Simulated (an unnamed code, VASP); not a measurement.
Two plane-wave programs on Te2W

```xyz
3
Lattice="3.5099 0.0000 0.0000 -1.7549 3.0396 0.0000 0.0000 0.0000 24.7200" Properties=species:S:1:pos:R:3 pbc="T T T"
Te    1.7549    1.0132    7.6451
Te    1.7549    1.0132   11.2439
W     0.0000    2.0264    9.4439
```

Alike in both runs: task single point; functional PBEsol; k mesh 12 × 12 × 1; occupations gaussian, width 0.04 eV; non-collinear spin, spin-orbit coupling.

|  | VASP | unnamed code |
| --- | --- | --- |
| version | VASP 6.6.1 | unnamed code |
| potentials or method | VASP PAW PBE potentials, release 64 (Te, W_sv), cutoff 400 eV | plane waves, PAW |
| valence electrons in the cell | 26 | 46 |

```csv
,VASP,unnamed code,unnamed code less VASP
rms of the force components (eV/Å),0.073,0.046,-0.0264
net moment per atom (μB),0.00,0.00,0.000
```

VASP's potentials were made for PBE, not for PBEsol, and the unnamed code warns of the same on its side. The functional is the same, so the differences come from potentials, cutoffs and numerics. VASP's potentials hold 26 valence electrons a cell and the unnamed code's 46, so a difference there can come from the potentials and not from the codes. The unnamed code's warnings: xc potential rough in thin density.

Time and hardware:

|  | VASP | unnamed code |
| --- | --- | --- |
| wall time | not given | 25 s |
| run on | 1 core | 2 threads |
| processor | AMD EPYC 9R45 (Zen 5) | Intel Xeon 6975P-C (Granite Rapids) |
| launch command | `mpirun -np 1 vasp_ncl > vasp.out` | `dft run input.yaml --threads 2 --pin off --max-ram 5120MiB --backend cpu --events-out ev --progress --plain --runs-dir out` |

Each run was timed once on a host shared with other jobs, which can slow it. A run may also have computed things that aren't shown. The unnamed code was a development build. These times show the scale of the cost.
